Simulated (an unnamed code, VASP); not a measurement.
## Ti3Ni: VASP beside the unnamed code

File INCAR:

```
  ALGO = All
  EDIFF = 1E-6
  ENCUT = 550
  GGA = PS
  GGA_COMPAT = False
  ISEARCH = 1
  ISIF = 2
  ISMEAR = -1
  ISPIN = 2
  KPAR = 4
  LASPH = True
  LCHARG = False
  LMAXMIX = 4
  LORBIT = 11
  LREAL = False
  LWAVE = False
  MAGMOM = 1 1 1 1
  NBANDS = 35
  NELM = 300
  PREC = Accurate
  SIGMA = 0.05
```

File KPOINTS:

```
k-points
0
Gamma
  7 7 7
```

POSCAR

```
Ti3Ni
1.0
    3.9351750000      0.0000000000      0.0000000000
    0.0000000000      3.9351750000      0.0000000000
    0.0000000000      0.0000000000      3.9351750000
Ni Ti
1 3
Direct
    0.0000000000      0.0000000000      0.0000000000
    0.5000000000      0.5000000000      0.0000000000
    0.5000000000      0.0000000000      0.5000000000
    0.0000000000      0.5000000000      0.5000000000
```

input.yaml

```yaml
crystal:
  lattice:
    - [3.935175, 0.0, 0.0]
    - [0.0, 3.935175, 0.0]
    - [0.0, 0.0, 3.935175]
  atoms:
    - { symbol: Ni, position: [0.0, 0.0, 0.0], spin: 1.0 }
    - { symbol: Ti, position: [0.5, 0.5, 0.0], spin: 1.0 }
    - { symbol: Ti, position: [0.5, 0.0, 0.5], spin: 1.0 }
    - { symbol: Ti, position: [0.0, 0.5, 0.5], spin: 1.0 }
kpoints:
  mp_grid: { grid: [7, 7, 7] }
scf:
  occupations: { method: fermi_dirac, width: 0.05 }
hamiltonian:
  xc: pbesol
  pseudopotentials: { kind: all_electron, lapw: { basis_error: 0.001 } }
magnetization:
  spin_polarized: true
output:
  forces: true
  stress: true
  eigenvalues: true
```

Alike in both runs: task single point; functional PBEsol; k mesh 7 × 7 × 7; occupations fermi-dirac, width 0.05 eV; collinear spin.

|  | VASP | unnamed code |
| --- | --- | --- |
| version | VASP 6.6.1 | unnamed code |
| potentials or method | VASP PAW PBE potentials, release 64 (Ni, Ti_sv), cutoff 550 eV | all-electron LAPW, scalar-relativistic |

```tsv
	VASP	unnamed code	unnamed code less VASP
gap on the k mesh at the Fermi level (eV)	none	none	-
pressure (GPa)	-5.2	-5.1	+0.08
net moment per atom (μB)	0.00	0.00	-0.002
```

VASP's potentials were made for PBE, not for PBEsol. A gap of «none» marks a metal or a gap that the smearing closes. The unnamed code ran all-electron here, and VASP with PAW potentials.

Cost of the runs:

- unnamed code: 10 s of wall time on 4 threads of an Arm Neoverse V2, started by `dft run input.yaml --threads 4 --pin off --max-ram 12288MiB --backend cpu --events-out ev --progress --plain --runs-dir out`.

Each time is that of a single run on a host shared with other jobs, which can slow it. A time includes anything else that the run computed. The unnamed code was a development build. These times show the scale of the cost.
